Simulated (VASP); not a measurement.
# GeW (zincblende type) (F-43m) in VASP: notebook

Runs on GeW (zincblende type). Level: PBE. Tasks: single point.

Program: VASP 6.6.1. These are calculated values, not measurements. Logs are shortened: lines on timing, memory, paths and dates and some standing lists are left out, and cuts for length are marked.

## Step 1: The cell of the first run

Symmetry: F-43m, No. 216, cubic system. The conventional cell has a = 4.944 Å, b = 4.944 Å, c = 4.944 Å, α = 90.00°, β = 90.00°, γ = 90.00°. W (site symmetry -43m) has 4 Ge at 2.14 Å within 2.8 Å. Ge (site symmetry -43m) has 4 W at 2.14 Å within 2.8 Å.

## Step 2: Single point, PBE

INCAR reads:

```
PREC = Accurate
ENCUT = 500
EDIFF = 1E-6
ISMEAR = -1
SIGMA = 0.08
LREAL = False
LASPH = True
NELM = 120
ALGO = Normal
ISIF = 2
LWAVE = False
LCHARG = True
GGA = PE
LELF = True
LVHAR = True
NBANDS = 21
GGA_COMPAT = False
```

KPOINTS reads:

```
Automatic mesh
0
Gamma
  12 12 12
```

POSCAR reads:

```
GeW
1.0
    0.0000000000      2.4718489145      2.4718489145
    2.4718489145      0.0000000000      2.4718489145
    2.4718489145      2.4718489145      0.0000000000
W Ge
1 1
Direct
    0.0000000000      0.0000000000      0.0000000000
    0.2500000000      0.2500000000      0.2500000000
```

Potentials or basis: VASP PAW PBE potentials, release 64 (W_sv, Ge_d).

The run is started by

```console
$ cat potpaw_PBE.64/W_sv/POTCAR potpaw_PBE.64/Ge_d/POTCAR > POTCAR
$ mpirun -np 1 vasp_std > vasp.out
```

OUTCAR:

```text
PREC = Accurate
   ENCUT = 500
   EDIFF = 1E-6
   ISMEAR = -1
   LREAL = False
   LASPH = True
   NELM = 120
   ISIF = 2
   GGA = PE

 ion  position               nearest neighbor table
   1  0.000  0.000  0.000-   2 2.14   2 2.14   2 2.14   2 2.14
   2  0.250  0.250  0.250-   1 2.14   1 2.14   1 2.14   1 2.14

  LATTYP: Found a face centered cubic cell.
 ALAT       =     4.9436978290

  Lattice vectors:

 A1 = (   0.0000000000,   2.4718489145,   2.4718489145)
 A2 = (   2.4718489145,   0.0000000000,   2.4718489145)
 A3 = (   2.4718489145,   2.4718489145,   0.0000000000)

Analysis of symmetry for initial positions (statically):
=====================================================================
 Subroutine PRICEL returns:
 Original cell was already a primitive cell.

 Routine SETGRP: Setting up the symmetry group for a
 face centered cubic supercell.

 Subroutine GETGRP returns: Found 24 space group operations
 (whereof 24 operations were pure point group operations)
 out of a pool of 48 trial point group operations.

The static configuration has the point symmetry T_d .

Analysis of symmetry for dynamics (positions and initial velocities):
=====================================================================
 Subroutine PRICEL returns:
 Original cell was already a primitive cell.

 Routine SETGRP: Setting up the symmetry group for a
 face centered cubic supercell.

 Subroutine GETGRP returns: Found 24 space group operations
 (whereof 24 operations were pure point group operations)
 out of a pool of 48 trial point group operations.

The dynamic configuration has the point symmetry T_d .

 Subroutine INISYM returns: Found 24 space group operations
 (whereof 24 operations are pure point group operations),
 and found     1 'primitive' translations

----------------------------------------------------------------------------------------

                                     Primitive cell

  volume of cell :      30.2062

  direct lattice vectors                    reciprocal lattice vectors
     0.000000000  2.471848915  2.471848915    -0.202277735  0.202277735  0.202277735
     2.471848915  0.000000000  2.471848915     0.202277735 -0.202277735  0.202277735
     2.471848915  2.471848915  0.000000000     0.202277735  0.202277735 -0.202277735

  length of vectors
     3.495722259  3.495722259  3.495722259     0.350355314  0.350355314  0.350355314

  position of ions in fractional coordinates (direct lattice)
     0.000000000  0.000000000  0.000000000
     0.250000000  0.250000000  0.250000000

  ion indices of the primitive-cell ions
   primitive index   ion index
                 1           1
                 2           2

----------------------------------------------------------------------------------------

 KPOINTS: Automatic mesh

Automatic generation of k-mesh.
 Grid dimensions read from file:
 generate k-points for:   12   12   12

 Generating k-lattice:

  Cartesian coordinates                     Fractional coordinates (reciprocal lattice)
    -0.016856478  0.016856478  0.016856478     0.083333333  0.000000000  0.000000000
     0.016856478 -0.016856478  0.016856478     0.000000000  0.083333333  0.000000000
     0.016856478  0.016856478 -0.016856478     0.000000000  0.000000000  0.083333333

  Length of vectors
     0.029196276  0.029196276  0.029196276

  Shift w.r.t. Gamma in fractional coordinates (k-lattice)
     0.000000000  0.000000000  0.000000000

 Subroutine IBZKPT returns following result:
 ===========================================

 Found     72 irreducible k-points:

 Following reciprocal coordinates:
            Coordinates               Weight
  0.000000  0.000000  0.000000      1.000000
  0.083333  0.000000  0.000000      8.000000
  0.166667  0.000000  0.000000      8.000000
  0.250000  0.000000  0.000000      8.000000
  0.333333  0.000000  0.000000      8.000000
  0.416667  0.000000  0.000000      8.000000
[... 16 lines left out ...]
  0.500000  0.166667  0.000000     24.000000
 -0.416667  0.166667  0.000000     24.000000
 [... further k-points ...]
   k-points           NKPTS =     72   k-points in BZ     NKDIM =     72   number of bands    NBANDS=     21
   number of dos      NEDOS =    301   number of ions     NIONS =      2
   total plane-waves  NPLWV =  21952
   dimension x,y,z NGX =    28 NGY =   28 NGZ =   28
   dimension x,y,z NGXF=    56 NGYF=   56 NGZF=   56
   ions per type =               1   1
   NGX,Y,Z   is equivalent  to a cutoff of  13.32, 13.32, 13.32 a.u.
   NGXF,Y,Z  is equivalent  to a cutoff of  26.63, 26.63, 26.63 a.u.
 SYSTEM =  unknown system
   PREC   = accura    normal or accurate (medium, high low for compatibility)
   ISTART =      0    job   : 0-new  1-cont  2-samecut
   ICHARG =      2    charge: 1-file 2-atom 10-const
   ISPIN  =      1    spin polarized calculation?
   LNONCOLLINEAR =      F non collinear calculations
   LSORBIT =      F    spin-orbit coupling
   LASPH  =      T    aspherical Exc in radial PAW
   ENCUT  =  500.0 eV  36.75 Ry    6.06 a.u.   6.37  6.37  6.37*2*pi/ulx,y,z
   NELM   =    120;   NELMIN=  2; NELMDL= -5     # of ELM steps
   EDIFF  = 0.1E-05   stopping-criterion for ELM
   LREAL  =      F    real-space projection
   EDIFFG = 0.1E-04   stopping-criterion for IOM
   NSW    =      0    number of steps for IOM
   IBRION =     -1    ionic relax: 0-MD 1-quasi-New 2-CG
   NFREE  =      0    steps in history (QN), initial steepest desc. (CG)
   ISIF   =      2    stress and relaxation
   ISYM   =      2    0-nonsym 1-usesym 2-fastsym
   POTIM  = 0.5000    time-step for ionic-motion
   TEBEG  =    0.0;   TEEND  =   0.0 temperature during run
   PSTRESS=    0.0 pullay stress
   NELECT =      28.0000    total number of electrons
   NUPDOWN=      -1.0000    fix difference up-down
   EMIN   =  10.00;   EMAX   =-10.00  energy-range for DOS
   EFERMI =   0.00;   METHOD = LEGACY
   ISMEAR =    -1;   SIGMA  =   0.08  broadening in eV -4-tet -1-fermi 0-gaus
   EFERMI_NEDOS =   21; number of points for ismear=-14 and -15
   IALGO  =     38    algorithm
   IMIX   =      4    mixing-type and parameters
     AMIX     =   0.40;   BMIX     =  1.00
     AMIX_MAG =   1.60;   BMIX_MAG =  1.00
  volume/ion in A,a.u.               =      15.10       101.92
  Fermi-wavevector in a.u.,A,eV,Ry     =   1.596230  3.016438 34.666986  2.547952
  Thomas-Fermi vector in A             =   2.694025
   LORBIT       =      0    0 simple, 1 ext, 2 COOP (PROOUT), +10 PAW based schemes
   GGA     = PE    functional components
   LHFCALC =     F    Hartree Fock is set to
   AEXX    =    0.0000 exact exchange contribution
   IVDW    =     0    specifies the selected vdW correction
   LEPSILON=     F    determine dielectric tensor
   LRPA    =     F    only Hartree local field effects (RPA)
 non-spin polarized calculation
  energy-cutoff  :      500.00
  volume of cell :       30.21
 maximum number of plane-waves:       781
 NGX is ok and might be reduce to    28

 number of electron      28.0000006 magnetization

 Free energy of the ion-electron system (eV)
  ---------------------------------------------------
  ext. energy  EPLUGINS =         0.00000000
  ---------------------------------------------------
  free energy    TOTEN  =       -10.33573143 eV

  energy without entropy =      -10.31089754  energy(sigma->0) =      -10.32331448

 E-fermi :   9.9047     XC(G=0): -12.8404

 val. band max:        9.9031323851   @ k =   0.4167   0.0833   0.0000
 cond. band min:       9.9296655408   @ k =   0.2500   0.1667   0.0833
 fundamental gap:      0.0265331557
 Fermi energy:         9.9047170484

 k-point     1 :       0.0000    0.0000    0.0000
  band No.  band energies     occupation
      1     -63.6925      2.00000
      2     -28.2294      2.00000
      3     -28.2294      2.00000
      4     -28.2294      2.00000
      5     -14.3766      2.00000
      6     -14.3766      2.00000
[... 13 lines left out ...]
     20      24.0091      0.00000
     21      24.1511      0.00000

 k-point     2 :       0.0833    0.0000    0.0000
  band No.  band energies     occupation
      1     -63.6920      2.00000
      2     -28.2402      2.00000
      3     -28.2305      2.00000
      4     -28.2305      2.00000
      5     -14.3790      2.00000
      6     -14.3790      2.00000
[... 13 lines left out ...]
     20      22.7227      0.00000
     21      23.6374      0.00000

 k-point     3 :       0.1667    0.0000    0.0000
  band No.  band energies     occupation
      1     -63.6906      2.00000
      2     -28.2698      2.00000
      3     -28.2335      2.00000
      4     -28.2335      2.00000
      5     -14.3839      2.00000
      6     -14.3839      2.00000
[... 13 lines left out ...]
     20      20.8310      0.00000
     21      22.5877      0.00000

 k-point     4 :       0.2500    0.0000    0.0000
  band No.  band energies     occupation
      1     -63.6888      2.00000
      2     -28.3098      2.00000
      3     -28.2376      2.00000
      4     -28.2376      2.00000
      5     -14.3876      2.00000
      6     -14.3876      2.00000
[... 13 lines left out ...]
     20      20.6336      0.00000
     21      22.4919      0.00000

 k-point     5 :       0.3333    0.0000    0.0000
  band No.  band energies     occupation
      1     -63.6868      2.00000
      2     -28.3494      2.00000
      3     -28.2417      2.00000
      4     -28.2417      2.00000
      5     -14.4139      2.00000
      6     -14.3879      2.00000
[... 13 lines left out ...]
     20      22.3480      0.00000
     21      23.5443      0.00000
[... 382 lines left out ...]
     20      21.1798      0.00000
     21      23.2213      0.00000

 k-point    22 :       0.4167    0.1667    0.0000
  band No.  band energies     occupation
      1     -63.6853      2.00000
      2     -28.3564      2.00000
      3     -28.2621      2.00000
      4     -28.2531      2.00000
      5     -14.4263      2.00000
      6     -14.4110      2.00000
[... 13 lines left out ...]
     20      22.9815      0.00000
     21      23.8345      0.00000

 k-point    23 :       0.5000    0.1667    0.0000
  band No.  band energies     occupation
      1     -63.6843      2.00000
      2     -28.3723      2.00000
      3     -28.2704      2.00000
      4     -28.2530      2.00000
      5     -14.4409      2.00000
      6     -14.4100      2.00000
[... 13 lines left out ...]
     20      24.1319      0.00000
     21      24.3037      0.00000

 k-point    24 :      -0.4167    0.1667    0.0000
  band No.  band energies     occupation
      1     -63.6842      2.00000
      2     -28.3730      2.00000
      3     -28.2754      2.00000
      4     -28.2504      2.00000
      5     -14.4442      2.00000
      6     -14.4018      2.00000
[... 13 lines left out ...]
     20      23.8032      0.00000
     21      24.5201      0.00000

 [... further k-points ...]

------------------------ aborting loop because EDIFF is reached ----------------------------------------

  FORCE on cell =-STRESS in cart. coord.  units (eV):
  Direction    XX          YY          ZZ          XY          YZ          ZX
  --------------------------------------------------------------------------------------
  -------------------------------------------------------------------------------------
  Total       21.1412177     21.1412177     21.1412177      0.0000000      0.0000000      0.0000000
  in kB     1121.3593757   1121.3593757   1121.3593757      0.0000000      0.0000000      0.0000000
  external PRESSURE =    1121.3593757 kB  Pullay stress =       0.0000000 kB

 VOLUME and BASIS-vectors are now :
 -----------------------------------------------------------------------------
  energy-cutoff  :      500.00
  volume of cell :       30.21
      direct lattice vectors                 reciprocal lattice vectors
     0.000000000  2.471848915  2.471848915    -0.202277735  0.202277735  0.202277735
     2.471848915  0.000000000  2.471848915     0.202277735 -0.202277735  0.202277735
     2.471848915  2.471848915  0.000000000     0.202277735  0.202277735 -0.202277735

 POSITION                                       TOTAL-FORCE (eV/Angst)
 -----------------------------------------------------------------------------------
      0.00000      0.00000      0.00000         0.000000      0.000000      0.000000
      1.23592      1.23592      1.23592        -0.000000     -0.000000      0.000000
 -----------------------------------------------------------------------------------
    total drift:                               -0.000000     -0.000000      0.000000

  FREE ENERGIE OF THE ION-ELECTRON SYSTEM (eV)
  ---------------------------------------------------
  free  energy   TOTEN  =       -10.3357314340 eV

  energy  without entropy=      -10.3108975357  energy(sigma->0) =      -10.32331448
```

Run time: 41 s. Hardware: 1 thread of Intel Xeon (Emerald Rapids), shared host; peak memory 0.19 GiB.

Results:

| Property | Result |
| --- | --- |
| Free energy | -10.3357 eV |
| Pressure | 112.1 GPa |
| Band gap on the k mesh | zero (bands 14 and 15 overlap by 1.01 eV) |

Caveat: the cell stands under pressure; spin-orbit coupling is left out, which moves the levels of the heavy elements.

(Continued in part 2 of 2.)

The gap in the log of VASP goes by the Fermi energy; the results here count the filled bands.